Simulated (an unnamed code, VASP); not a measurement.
Two plane-wave programs on GaN

```
CELL_PARAMETERS angstrom
0.00000 2.24908 2.24908
2.24908 0.00000 2.24908
2.24908 2.24908 0.00000
ATOMIC_POSITIONS crystal
Ga 0.00000 0.00000 0.00000
N 0.25000 0.25000 0.25000
```

Change from the starting cell: strained cell.

Alike in both runs: functional LDA; k mesh 10 × 10 × 10; occupations gaussian, width 0.02 eV; no spin polarisation.

The unnamed code relaxed the structure, and its values are those at the end. VASP's run is a single point on that final structure, the one shown.

```csv
,VASP,unnamed code
version,VASP 6.6.1,unnamed code
potentials or method,"VASP PAW LDA potentials, release 64 (Ga_d, N_h), cutoff 910 eV","scalar-relativistic, plane waves, PAW"
valence electrons in the cell,18,18
```

```csv
,VASP,unnamed code,unnamed code less VASP
gap on the k mesh at the Fermi level (eV),1.79,1.77,-0.013
least direct gap on the mesh (eV),1.79,1.77,-0.013
```

LDA's correlation is that of Perdew and Zunger in VASP and of Perdew and Wang (1992) in the unnamed code. The unnamed code's warnings: stress scf threshold loose.

Noted on VASP's run: the cutoff is short for stress, so the pressure is rough.

Time and hardware:

- unnamed code: 0.73 s of wall time on 2 threads of an Intel Xeon 6975P-C (Granite Rapids), started by `dft run input.yaml --threads 2 --pin off --max-ram 6144MiB --backend cpu --events-out ev --progress --plain --runs-dir out`.

Each time is that of a single run on a host shared with other jobs, which can slow it. The unnamed code's time covers its whole relaxation. The unnamed code was a development build.
